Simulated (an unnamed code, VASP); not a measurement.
# Two plane-wave programs on SnO

INCAR

```
PREC = Accurate ; ENCUT = 600
EDIFF = 1E-7 ; ISMEAR = 0
SIGMA = 0.1 ; LREAL = F
LASPH = T ; NELM = 120
ALGO = Normal ; ISIF = 3
LWAVE = F ; LCHARG = F
GGA = PE ; IVDW = 12
IBRION = 2 ; NSW = 90
EDIFFG = -0.025 ; GGA_COMPAT = F
NELMIN = 4
```

File KPOINTS:

```
Automatic mesh
0
Gamma
  12 12 12
```

Contents of POSCAR:

```
SnO
1.0
    3.1033277189      0.0000000000      0.0000000000
    0.0000000000      3.1033277189      0.0000000000
    0.0000000000      0.0000000000      3.1033277189
Sn O
1 1
Direct
    0.0000000000      0.0000000000      0.0000000000
    0.5000000000      0.5000000000      0.5000000000
```

Input for the unnamed code:

```yaml
crystal:
  lattice:
    - [3.1033277189, 0.0, 0.0]
    - [0.0, 3.1033277189, 0.0]
    - [0.0, 0.0, 3.1033277189]
  atoms:
    - { symbol: Sn, position: [0.0, 0.0, 0.0] }
    - { symbol: O, position: [0.5, 0.5, 0.5] }
basis:
  ecutwfc: 420
kpoints:
  mp_grid: { grid: [12, 12, 12] }
hamiltonian:
  xc: pbe
  dispersion: d3bj
scf:
  occupations: { method: gaussian, width: 0.1 }
output:
  forces: true
  stress: true
  eigenvalues: true
relax:
  adjacent_minimum: "off"
  f_tol: 0.025
  max_steps: 70
  cell: { stress_tol: 0.12 }
```

Alike in both runs: task relaxation of cell and atoms; functional PBE; dispersion D3(BJ); k mesh 12 × 12 × 12; occupations gaussian, width 0.1 eV; no spin polarisation.

```csv
,VASP,unnamed code
version,VASP 6.6.1,unnamed code
potentials or method,"VASP PAW PBE potentials, release 64 (Sn_d, O), cutoff 600 eV","scalar-relativistic, plane waves, PAW"
valence electrons in the cell,20,20
```

|  | VASP | unnamed code | unnamed code less VASP |
| --- | --- | --- | --- |
| gap on the k mesh at the Fermi level, each at its own relaxed structure (eV) | none | none | - |
| relaxed volume (Å³/atom) | 14.94 | 14.94 | 0.000 |
| relaxed cell length with the largest relative difference (Å) | 3.103 | 3.103 | 0.0000 |

A gap of «none» marks a metal or a gap that the smearing closes.

Noted on VASP's run: the relaxation stopped at its first step, so nothing moved.

Cost of the runs:

- unnamed code: 5.5 s of wall time on 2 threads of an AMD EPYC (Zen 3), started by `dft run input.yaml --threads 2 --pin off --max-ram 5120MiB --backend cpu --events-out ev --progress --plain --runs-dir out`.

Each run was timed once on a shared host, so it is rough. The unnamed code's time covers its whole relaxation, of 2 steps. The unnamed code was a development build. These times show the scale of the cost.
